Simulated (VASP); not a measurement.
# Ho3N (Cmmm) in VASP: relaxation of cell and atoms with PBE

Aim: the relaxation of cell and atoms of Ho3N with PBE.

All numbers are computed with VASP 6.6.1; they aren't measurements. Logs are shortened: lines on timing, memory, paths and dates and some standing lists are left out, and cuts for length are marked.

## (1) The cell of the first run

The structure is orthorhombic, space group Cmmm (No. 65). The conventional cell has a = 4.091 Å, b = 8.956 Å, c = 4.582 Å, α = 90.00°, β = 90.00°, γ = 90.00°. Ho (site symmetry m2m) has 3 Ho at 2.07 to 2.40 Å within 2.7 Å. Ho (site symmetry mmm) has 2 N at 2.29 Å and 6 Ho at 2.40 to 2.92 Å within 3.0 Å. Within 3.0 Å of N (site symmetry mmm) lie 2 Ho at 2.29 Å.

The cell was generated, and may not be a known phase.

## (2) Relaxation of cell and atoms, PBE

Input file INCAR:

```
SYSTEM = Ho3N
ALGO     = Normal         ! electronic algorithm
EDIFF    = 1E-7           ! SCF threshold, eV
EDIFFG   = -0.08          ! ionic threshold
ENCUT    = 600            ! plane-wave cutoff, eV
GGA      = PE             ! functional
GGA_COMPAT= .False.      
IBRION   = 2              ! ionic algorithm
ISIF     = 3              ! what is computed and relaxed
ISMEAR   = 0              ! smearing method
LASPH    = .True.         ! aspherical terms in the spheres
LCHARG   = .False.        ! write CHGCAR
LMAXMIX  = 6              ! l up to which the mixer works
LREAL    = .False.        ! projectors in reciprocal space
LWAVE    = .False.        ! write WAVECAR
NELM     = 200            ! most SCF steps
NELMIN   = 4            
NSW      = 36             ! ionic steps
PREC     = Accurate       ! precision mode
SIGMA    = 0.2            ! smearing width, eV
```

Input file KPOINTS:

```
k-points
0
Gamma
  5 5 4
  0 0 0
```

Input file POSCAR:

```
Ho3N
1.0
    2.0452534100     -4.4781794700      0.0000000000
    2.0452534100      4.4781794700      0.0000000000
    0.0000000000      0.0000000000      4.5821027900
Ho N
3 1
Direct
    0.7677057800      0.2322942200      0.5000000000
    0.2322942200      0.7677057800      0.5000000000
    0.5000000000      0.5000000000      0.5000000000
    0.5000000000      0.5000000000      0.0000000000
```

Potentials or basis: VASP PAW PBE potentials, release 64 (Ho_3, N), 4f in core.

Command:

```bash
$ cat potpaw_PBE.64/Ho_3/POTCAR potpaw_PBE.64/N/POTCAR > POTCAR
$ mpirun -np 1 vasp_std > vasp.out
```

OUTCAR:

```text
SYSTEM = Ho3N
   EDIFF = 1E-7
   EDIFFG = -0.08
   ENCUT = 600
   GGA = PE
   IBRION = 2
   ISIF = 3
   ISMEAR = 0
   LASPH = .True.
   LREAL = .False.
   NELM = 200
   NELMIN = 4
   NSW = 36
   PREC = Accurate

 ion  position               nearest neighbor table
   1  0.768  0.232  0.500-   2 2.07   2 2.07   3 2.40   3 2.92   3 2.92
   2  0.232  0.768  0.500-   1 2.07   1 2.07   3 2.40   3 2.92   3 2.92
   3  0.500  0.500  0.500-   4 2.29   4 2.29   1 2.40   2 2.40   2 2.92   1 2.92   2 2.92   1 2.92

   4  0.500  0.500  0.000-   3 2.29   3 2.29

  LATTYP: Found a base centered orthorhombic cell.
 ALAT       =     4.0905068200
 B/A-ratio  =     2.1895474899
 C/A-ratio  =     1.1201797214

  Lattice vectors:

 A1 = (   2.0452534100,  -4.4781794700,   0.0000000000)
 A2 = (   2.0452534100,   4.4781794700,   0.0000000000)
 A3 = (   0.0000000000,   0.0000000000,   4.5821027900)

Analysis of symmetry for initial positions (statically):
=====================================================================
 Subroutine PRICEL returns:
 Original cell was already a primitive cell.

 Routine SETGRP: Setting up the symmetry group for a
 base centered orthorhombic supercell.

 Subroutine GETGRP returns: Found  8 space group operations
 (whereof  8 operations were pure point group operations)
 out of a pool of  8 trial point group operations.

The static configuration has the point symmetry D_2h.

Analysis of symmetry for dynamics (positions and initial velocities):
=====================================================================
 Subroutine PRICEL returns:
 Original cell was already a primitive cell.

 Routine SETGRP: Setting up the symmetry group for a
 base centered orthorhombic supercell.

 Subroutine GETGRP returns: Found  8 space group operations
 (whereof  8 operations were pure point group operations)
 out of a pool of  8 trial point group operations.

The dynamic configuration has the point symmetry D_2h.

 Subroutine INISYM returns: Found  8 space group operations
 (whereof  8 operations are pure point group operations),
 and found     1 'primitive' translations

----------------------------------------------------------------------------------------

                                     Primitive cell

  volume of cell :      83.9351

  direct lattice vectors                    reciprocal lattice vectors
     2.045253410 -4.478179470  0.000000000     0.244468484 -0.111652515  0.000000000
     2.045253410  4.478179470  0.000000000     0.244468484  0.111652515  0.000000000
     0.000000000  0.000000000  4.582102790     0.000000000  0.000000000  0.218240412

  length of vectors
     4.923124300  4.923124300  4.582102790     0.268758486  0.268758486  0.218240412

  position of ions in fractional coordinates (direct lattice)
     0.767705780  0.232294220  0.500000000
     0.232294220  0.767705780  0.500000000
     0.500000000  0.500000000  0.500000000
     0.500000000  0.500000000  0.000000000

  ion indices of the primitive-cell ions
   primitive index   ion index
                 1           1
                 2           2
                 3           3
                 4           4

----------------------------------------------------------------------------------------

 KPOINTS: k-points

Automatic generation of k-mesh.
 Grid dimensions read from file:
 generate k-points for:    5    5    4

 Generating k-lattice:

  Cartesian coordinates                     Fractional coordinates (reciprocal lattice)
     0.048893697 -0.022330503  0.000000000     0.200000000 -0.000000000  0.000000000
     0.048893697  0.022330503  0.000000000    -0.000000000  0.200000000  0.000000000
     0.000000000  0.000000000  0.054560103     0.000000000  0.000000000  0.250000000

  Length of vectors
     0.053751697  0.053751697  0.054560103

  Shift w.r.t. Gamma in fractional coordinates (k-lattice)
     0.000000000  0.000000000  0.000000000

 Subroutine IBZKPT returns following result:
 ===========================================

 Found     27 irreducible k-points:

 Following reciprocal coordinates:
            Coordinates               Weight
  0.000000  0.000000  0.000000      1.000000
  0.200000  0.000000  0.000000      4.000000
  0.400000  0.000000  0.000000      4.000000
  0.200000  0.200000  0.000000      2.000000
  0.400000  0.200000  0.000000      4.000000
 -0.400000  0.200000  0.000000      4.000000
[... 16 lines left out ...]
  0.400000  0.200000  0.500000      4.000000
 -0.400000  0.200000  0.500000      4.000000
 [... further k-points ...]
   k-points           NKPTS =     27   k-points in BZ     NKDIM =     27   number of bands    NBANDS=     20
   number of dos      NEDOS =    301   number of ions     NIONS =      4
   total plane-waves  NPLWV =  64000
   dimension x,y,z NGX =    40 NGY =   40 NGZ =   40
   dimension x,y,z NGXF=    80 NGYF=   80 NGZF=   80
   ions per type =               3   1
   NGX,Y,Z   is equivalent  to a cutoff of  13.51, 13.51, 14.51 a.u.
   NGXF,Y,Z  is equivalent  to a cutoff of  27.01, 27.01, 29.03 a.u.
 SYSTEM =  Ho3N
   PREC   = accura    normal or accurate (medium, high low for compatibility)
   ISTART =      0    job   : 0-new  1-cont  2-samecut
   ICHARG =      2    charge: 1-file 2-atom 10-const
   ISPIN  =      1    spin polarized calculation?
   LNONCOLLINEAR =      F non collinear calculations
   LSORBIT =      F    spin-orbit coupling
   LASPH  =      T    aspherical Exc in radial PAW
   ENCUT  =  600.0 eV  44.10 Ry    6.64 a.u.   9.83  9.83  9.15*2*pi/ulx,y,z
   NELM   =    200;   NELMIN=  4; NELMDL= -5     # of ELM steps
   EDIFF  = 0.1E-06   stopping-criterion for ELM
   LREAL  =      F    real-space projection
   EDIFFG = -.8E-01   stopping-criterion for IOM
   NSW    =     36    number of steps for IOM
   IBRION =      2    ionic relax: 0-MD 1-quasi-New 2-CG
   NFREE  =      1    steps in history (QN), initial steepest desc. (CG)
   ISIF   =      3    stress and relaxation
   ISYM   =      2    0-nonsym 1-usesym 2-fastsym
   POTIM  = 0.5000    time-step for ionic-motion
   TEBEG  =    0.0;   TEEND  =   0.0 temperature during run
   PSTRESS=    0.0 pullay stress
   NELECT =      32.0000    total number of electrons
   NUPDOWN=      -1.0000    fix difference up-down
   EMIN   =  10.00;   EMAX   =-10.00  energy-range for DOS
   EFERMI =   0.00;   METHOD = LEGACY
   ISMEAR =     0;   SIGMA  =   0.20  broadening in eV -4-tet -1-fermi 0-gaus
   EFERMI_NEDOS =   21; number of points for ismear=-14 and -15
   IALGO  =     38    algorithm
   IMIX   =      4    mixing-type and parameters
     AMIX     =   0.40;   BMIX     =  1.00
     AMIX_MAG =   1.60;   BMIX_MAG =  1.00
  volume/ion in A,a.u.               =      20.98       141.61
  Fermi-wavevector in a.u.,A,eV,Ry     =   1.187072  2.243241 19.172508  1.409140
  Thomas-Fermi vector in A             =   2.323231
   LORBIT       =      0    0 simple, 1 ext, 2 COOP (PROOUT), +10 PAW based schemes
   GGA     = PE    functional components
   LHFCALC =     F    Hartree Fock is set to
   AEXX    =    0.0000 exact exchange contribution
   IVDW    =     0    specifies the selected vdW correction
   LEPSILON=     F    determine dielectric tensor
   LRPA    =     F    only Hartree local field effects (RPA)
 conjugate gradient relaxation of ions
 non-spin polarized calculation
 Gauss-broadening in eV      SIGMA  =   0.20
  energy-cutoff  :      600.00
  volume of cell :       83.94
 maximum number of plane-waves:      2832
   NGX = 19   NGY = 19   NGZ = 19

--------------------------------------- Ionic step        1  -------------------------------------------

 number of electron      32.0000001 magnetization

 Free energy of the ion-electron system (eV)
  ---------------------------------------------------
  ext. energy  EPLUGINS =         0.00000000
  ---------------------------------------------------
  free energy    TOTEN  =        -6.46779312 eV

  energy without entropy =       -6.39813680  energy(sigma->0) =       -6.43296496

 E-fermi :   3.0082     XC(G=0): -10.2269

 val. band max:        2.9968877868   @ k =  -0.4000   0.2000   0.2500
 cond. band min:       3.0146848719   @ k =   0.4000   0.2000   0.5000
 fundamental gap:      0.0177970851
 Fermi energy:         3.0081983511

 k-point     1 :       0.0000    0.0000    0.0000
  band No.  band energies     occupation
      1     -27.4926      2.00000
      2     -24.3020      2.00000
      3     -22.2039      2.00000
      4     -20.1869      2.00000
      5     -19.9887      2.00000
      6     -19.4407      2.00000
[... 541 lines left out ...]
     19       4.4437      0.00000
     20       6.4223      0.00000

 [... further k-points ...]

------------------------ aborting loop because EDIFF is reached ----------------------------------------

  FORCE on cell =-STRESS in cart. coord.  units (eV):
  Direction    XX          YY          ZZ          XY          YZ          ZX
  --------------------------------------------------------------------------------------
  -------------------------------------------------------------------------------------
  Total       66.8175339     27.6200807     -7.1196984      0.0000000      0.0000000      0.0000000
  in kB     1275.4328018    527.2202490   -135.9029032      0.0000000      0.0000000      0.0000000
  external PRESSURE =     555.5833825 kB  Pullay stress =       0.0000000 kB
[... 95 lines left out ...]
  FREE ENERGIE OF THE ION-ELECTRON SYSTEM (eV)
  ---------------------------------------------------
  free  energy   TOTEN  =       -18.0433951495 eV

  energy  without entropy=      -17.9272849106  energy(sigma->0) =      -17.98534003

[... ionic steps 4 to 12 ...]

--------------------------------------- Ionic step       13  -------------------------------------------

 number of electron      32.0000000 magnetization

------------------------ aborting loop because EDIFF is reached ----------------------------------------
[... 71 lines left out ...]
--------------------------------------- Ionic step       15  -------------------------------------------

 number of electron      32.0000004 magnetization

 Free energy of the ion-electron system (eV)
  ---------------------------------------------------
  ext. energy  EPLUGINS =         0.00000000
  ---------------------------------------------------
  free energy    TOTEN  =       -18.80088760 eV

  energy without entropy =      -18.69226914  energy(sigma->0) =      -18.74657837

 E-fermi :   1.9539     XC(G=0):  -8.8849

 val. band max:        1.9198478618   @ k =  -0.2000   0.2000   0.2500
 cond. band min:       1.9635540524   @ k =   0.0000   0.0000   0.5000
 fundamental gap:      0.0437061906
 Fermi energy:         1.9539440872

 k-point     1 :       0.0000    0.0000    0.0000
  band No.  band energies     occupation
      1     -23.1157      2.00000
      2     -23.0465      2.00000
      3     -23.0411      2.00000
      4     -22.9945      2.00000
      5     -22.7458      2.00000
      6     -22.7329      2.00000
[... 541 lines left out ...]
     19       2.7100      0.00000
     20       3.0811      0.00000

 [... further k-points ...]

------------------------ aborting loop because EDIFF is reached ----------------------------------------

  FORCE on cell =-STRESS in cart. coord.  units (eV):
  Direction    XX          YY          ZZ          XY          YZ          ZX
  --------------------------------------------------------------------------------------
  -------------------------------------------------------------------------------------
  Total        0.1677804      0.0492380      0.0134625     -0.0000000      0.0000000      0.0000000
  in kB        2.1297617      0.6250147      0.1708901     -0.0000000      0.0000000      0.0000000
  external PRESSURE =       0.9752222 kB  Pullay stress =       0.0000000 kB
[... 19 lines left out ...]
  FREE ENERGIE OF THE ION-ELECTRON SYSTEM (eV)
  ---------------------------------------------------
  free  energy   TOTEN  =       -18.8008875974 eV

  energy  without entropy=      -18.6922691402  energy(sigma->0) =      -18.74657837

 reached required accuracy - stopping structural energy minimisation
```

It took 12 min on 1 thread of Intel Xeon Platinum 8488C (Sapphire Rapids), shared host; peak memory 0.27 GiB.

What came out:

- Free energy: -18.8009 eV
- Relaxed volume: 31.55 Å³/atom
- Relaxed cell: a = 5.937 Å, b = 5.937 Å, c = 4.206 Å, α = 90.00°, β = 90.00°, γ = 121.64°
- Space group after relaxing (to 0.1 Å): Cmmm (No. 65)
- Energy gained by relaxing: 3083.3 meV/atom
- Ionic steps: 15
- Pressure after relaxing: 0.1 GPa
- Largest force after relaxing: 0.041 eV/Å
- Band gap on the k mesh: zero (bands 16 and 17 overlap by 0.61 eV)

Forces on the atoms (eV/Å):
```
Ho   0.000 -0.041  0.000
Ho   0.000  0.041  0.000
Ho   0.000  0.000  0.000
N    0.000  0.000  0.000
```

Stress tensor (GPa, compression positive):
```
0.21 0.00 0.00
0.00 0.06 0.00
0.00 0.00 0.02
```

Step by step:
```csv
step,energy change (eV),largest force (eV/Å),pressure (GPa),volume (Å³)
1,0.0000,8.7607,55.56,83.94
2,-9.8466,0.1459,-7.20,184.72
3,-11.5756,1.6155,-0.41,131.80
4,-11.6926,1.1359,-2.96,142.24
5,-11.6952,1.2588,-2.30,139.19
6,-11.6887,1.3090,-2.03,138.01
7,-11.9408,1.1575,-0.07,130.03
8,-11.9691,1.0780,1.89,125.99
9,-12.1286,0.8081,1.58,125.65
10,-12.2775,0.1456,1.26,125.01
11,-12.2813,0.0076,1.26,124.88
12,-12.3138,0.0546,-0.89,129.64
13,-12.3186,0.0378,-0.37,128.10
14,-12.3292,0.0384,-0.14,127.16
15,-12.3331,0.0409,0.10,126.22
```

Final structure:
```
Ho N
1.0
     2.89460   -5.18386    0.00000
     2.89460    5.18386    0.00000
     0.00000    0.00000    4.20581
Ho N
3 1
Direct
  0.83237 0.16763 0.50000
  0.16763 0.83237 0.50000
  0.50000 0.50000 0.50000
  0.50000 0.50000 0.00000
```

Caveat: the volume moved by over 15 % at a fixed basis, so the end points are rough; spin-orbit coupling is left out, which moves the levels of the heavy elements; the 4f electrons are frozen in the core, so they carry no moment and show no levels; the run has no spin polarisation; the relaxation stopped at a loose force limit of 0.08 eV/Å, so its end isn't a converged minimum. With open d or f shells a metallic result of PBE can be an artefact of self-interaction; +U or a hybrid may open a gap.

The gap in the log of VASP goes by the Fermi energy; the results here count the filled bands.